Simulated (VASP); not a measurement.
# Ge4MoW (Pmc2_1) in VASP: notebook, part 2 of 2

VASP 6.6.1. Earlier steps stand in the parts before.

## 3. Single point, PBE, collinear spin

File INCAR:

```
SYSTEM = Ge4MoW
ALGO     = Normal         ! electronic algorithm
EDIFF    = 1E-6           ! SCF threshold, eV
ENCUT    = 520            ! plane-wave cutoff, eV
GGA      = PE             ! functional
ISIF     = 2              ! what is computed and relaxed
ISMEAR   = 0              ! smearing method
ISPIN    = 2              ! spin polarisation
KPAR     = 4            
LASPH    = .TRUE.         ! aspherical terms in the spheres
LCHARG   = .FALSE.        ! write CHGCAR
LMAXMIX  = 4              ! l up to which the mixer works
LORBIT   = 11             ! projections on sites
LREAL    = .FALSE.        ! projectors in reciprocal space
LWAVE    = .FALSE.        ! write WAVECAR
MAGMOM   = 0 0 0 0 0 0 0 0 1 1 0 0 ! initial moments
NBANDS   = 100            ! bands
NELM     = 150            ! most SCF steps
PREC     = Accurate       ! precision mode
SIGMA    = 0.1            ! smearing width, eV
```

File KPOINTS:

```
k-points
0
G
  6 2 4
  0 0 0
```

File POSCAR:

```
Ge4MoW
1.0
    3.4811629000      0.0000000000      0.0000000000
    0.0000000000      8.6226377000      0.0000000000
    0.0000000000      0.0000000000      6.4186238000
Ge Mo W
8 2 2
Direct
    0.5000000000      0.2901110000      0.1354100000
    0.0000000000      0.7917660000      0.3652080000
    0.5000000000      0.7098890000      0.6354100000
    0.0000000000      0.2082340000      0.8652080000
    0.5000000000      0.8825240000      0.0615150000
    0.0000000000      0.3825030000      0.4374740000
    0.5000000000      0.1174760000      0.5615150000
    0.0000000000      0.6174970000      0.9374740000
    0.0000000000      0.9206220000      0.7502460000
    0.0000000000      0.0793780000      0.2502460000
    0.5000000000      0.4208930000      0.7501460000
    0.5000000000      0.5791070000      0.2501460000
```

Potentials or basis: VASP PAW PBE potentials, release 64 (Ge_d, Mo_sv, W_sv).

The run is started by

```bash
> cat potpaw_PBE.64/Ge_d/POTCAR potpaw_PBE.64/Mo_sv/POTCAR potpaw_PBE.64/W_sv/POTCAR > POTCAR
> mpirun -np 4 vasp_std > vasp.out
```

OUTCAR:

```text
SYSTEM = Ge4MoW
   EDIFF = 1E-6
   ENCUT = 520
   GGA = PE
   ISIF = 2
   ISMEAR = 0
   ISPIN = 2
   LASPH = .TRUE.
   LORBIT = 11
   LREAL = .FALSE.
   NELM = 150
   PREC = Accurate

 ion  position               nearest neighbor table
   1  0.500  0.290  0.135-   4 2.56   4 2.56  12 2.60  10 2.62  10 2.62  11 2.72   6 2.72   6 2.72

   2  0.000  0.792  0.365-   3 2.56   3 2.56  10 2.59  12 2.63  12 2.63   9 2.71   5 2.73   5 2.73

   3  0.500  0.710  0.635-   2 2.56   2 2.56  11 2.60   9 2.62   9 2.62  12 2.72   8 2.72   8 2.72

   4  0.000  0.208  0.865-   1 2.56   1 2.56   9 2.59  11 2.63  11 2.63  10 2.71   7 2.73   7 2.73

   5  0.500  0.883  0.062-   9 2.67   9 2.67  10 2.72  10 2.72   2 2.73   2 2.73  12 2.88
   6  0.000  0.383  0.437-  11 2.68  11 2.68  12 2.71  12 2.71   1 2.72   1 2.72  10 2.88
   7  0.500  0.117  0.562-  10 2.67  10 2.67   9 2.72   9 2.72   4 2.73   4 2.73  11 2.88
   8  0.000  0.617  0.937-  12 2.68  12 2.68  11 2.71  11 2.71   3 2.72   3 2.72   9 2.88
   9  0.000  0.921  0.750-   4 2.59   3 2.62   3 2.62   5 2.67   5 2.67   2 2.71   7 2.72   7 2.72
                             8 2.88  10 3.49  10 3.49
  10  0.000  0.079  0.250-   2 2.59   1 2.62   1 2.62   7 2.67   7 2.67   4 2.71   5 2.72   5 2.72
                             6 2.88   9 3.49   9 3.49
  11  0.500  0.421  0.750-   3 2.60   4 2.63   4 2.63   6 2.68   6 2.68   8 2.71   8 2.71   1 2.72
                             7 2.88  12 3.49  12 3.49
[... 5016 lines left out ...]
      0.00000      1.79553      5.55344         0.000000     -0.012588      0.009136
      1.74058      7.60968      0.39484         0.000000      0.002237      0.004921
      0.00000      3.29818      2.80798         0.000000     -0.007393     -0.029451
      1.74058      1.01295      3.60415         0.000000     -0.002237      0.004921
      0.00000      5.32445      6.01729         0.000000      0.007393     -0.029451
      0.00000      7.93819      4.81555         0.000000      0.021588      0.008640
      0.00000      0.68445      1.60623         0.000000     -0.021588      0.008640
      1.74058      3.62921      4.81490         0.000000      0.036600      0.006831
      1.74058      4.99343      1.60559         0.000000     -0.036600      0.006831
 -----------------------------------------------------------------------------------
    total drift:                                0.000000      0.000000     -0.001166

  FREE ENERGIE OF THE ION-ELECTRON SYSTEM (eV)
  ---------------------------------------------------
  free  energy   TOTEN  =       -84.5785045390 eV

  energy  without entropy=      -84.5650193941  energy(sigma->0) =      -84.57176197

 total charge

# of ion       s       p       d       tot
------------------------------------------
    1        1.122   1.289  10.095  12.505
    2        1.122   1.289  10.094  12.505
    3        1.122   1.289  10.095  12.505
    4        1.122   1.289  10.094  12.505
    5        1.120   1.185  10.069  12.373
    6        1.109   1.216  10.075  12.401
    7        1.120   1.185  10.069  12.373
    8        1.109   1.216  10.075  12.401
    9        2.254   6.152   4.057  12.462
   10        2.254   6.152   4.057  12.462
   11        2.300   6.233   3.463  11.996
   12        2.300   6.233   3.463  11.996
--------------------------------------------------
tot         18.052  34.727  95.706 148.484

 magnetization (x)

# of ion       s       p       d       tot
------------------------------------------
    1       -0.000   0.000   0.000   0.000
    2       -0.000   0.000   0.000   0.000
    3       -0.000   0.000   0.000   0.000
    4       -0.000   0.000   0.000   0.000
    5       -0.000   0.000   0.000   0.000
    6       -0.000   0.000   0.000   0.000
    7       -0.000   0.000   0.000   0.000
    8       -0.000   0.000   0.000   0.000
    9       -0.000  -0.000  -0.000  -0.000
   10       -0.000  -0.000  -0.000  -0.000
   11       -0.000  -0.000  -0.000  -0.000
   12       -0.000  -0.000  -0.000  -0.000
--------------------------------------------------
tot         -0.000   0.000  -0.000  -0.000
```

OSZICAR:

```text
N       E                     dE             d eps       ncg     rms          rms(c)
DAV:   1     0.311157279047E+04    0.31116E+04   -0.68181E+04 12324   0.459E+03
DAV:   2     0.580244962370E+03   -0.25313E+04   -0.24337E+04  9608   0.131E+03
DAV:   3    -0.106220553546E+02   -0.59087E+03   -0.56920E+03  9688   0.352E+02
DAV:   4    -0.837896253391E+02   -0.73168E+02   -0.69559E+02 11380   0.119E+02
DAV:   5    -0.875259740370E+02   -0.37363E+01   -0.36688E+01 11520   0.283E+01    0.343E+01
DAV:   6    -0.849783690767E+02    0.25476E+01   -0.17926E+01 13448   0.138E+01    0.974E+00
DAV:   7    -0.847487659113E+02    0.22960E+00   -0.32764E+00 11896   0.860E+00    0.753E+00
DAV:   8    -0.846793857032E+02    0.69380E-01   -0.11022E+00 13072   0.612E+00    0.306E+00
DAV:   9    -0.845827036596E+02    0.96682E-01   -0.41259E-01 13288   0.432E+00    0.107E+00
DAV:  10    -0.845788058250E+02    0.38978E-02   -0.57267E-02 12376   0.146E+00    0.520E-01
DAV:  11    -0.845782861255E+02    0.51970E-03   -0.83214E-03 11984   0.101E+00    0.211E-01
DAV:  12    -0.845785393991E+02   -0.25327E-03   -0.26734E-03 11608   0.638E-01    0.689E-02
DAV:  13    -0.845785022173E+02    0.37182E-04   -0.40501E-04 12080   0.526E-01    0.358E-02
DAV:  14    -0.845785015452E+02    0.67207E-06   -0.17664E-04 12712   0.111E-01    0.220E-02
DAV:  15    -0.845785041971E+02   -0.26519E-05   -0.23962E-05 10528   0.525E-02    0.642E-03
DAV:  16    -0.845785045390E+02   -0.34192E-06   -0.36233E-06  7616   0.276E-02
   1 F= -.84578505E+02 E0= -.84571762E+02  d E =-.134851E-01  mag=    -0.0001
```

Run time: 3.3 min. Hardware: 4 MPI ranks of Intel Xeon 6975P-C (Granite Rapids), shared host; peak memory 0.79 GiB.

Results:

```yaml
Free_energy: -84.5785 eV
Pressure: 0.3 GPa
Largest_force: 0.037 eV/Å
Band_gap_on_the_k_mesh: zero (filled and empty bands overlap)
Net_moment: 0.00 μB per cell
Valence_electrons_inside_the_program's_atomic_spheres: Ge 12.51, 12.37, 12.40 (each value once); Mo 12.46; W 12.00
```

Forces on the atoms (eV/Å):
```
Ge   0.000  0.007  0.000
Ge   0.000  0.013  0.009
Ge   0.000 -0.007  0.000
Ge   0.000 -0.013  0.009
Ge   0.000  0.002  0.005
Ge   0.000 -0.007 -0.029
Ge   0.000 -0.002  0.005
Ge   0.000  0.007 -0.029
Mo   0.000  0.022  0.009
Mo   0.000 -0.022  0.009
W    0.000  0.037  0.007
W    0.000 -0.037  0.007
```

Caveat: the k points lie up to 0.36 Å⁻¹ apart; spin-orbit coupling is left out, which moves the levels of the heavy elements.
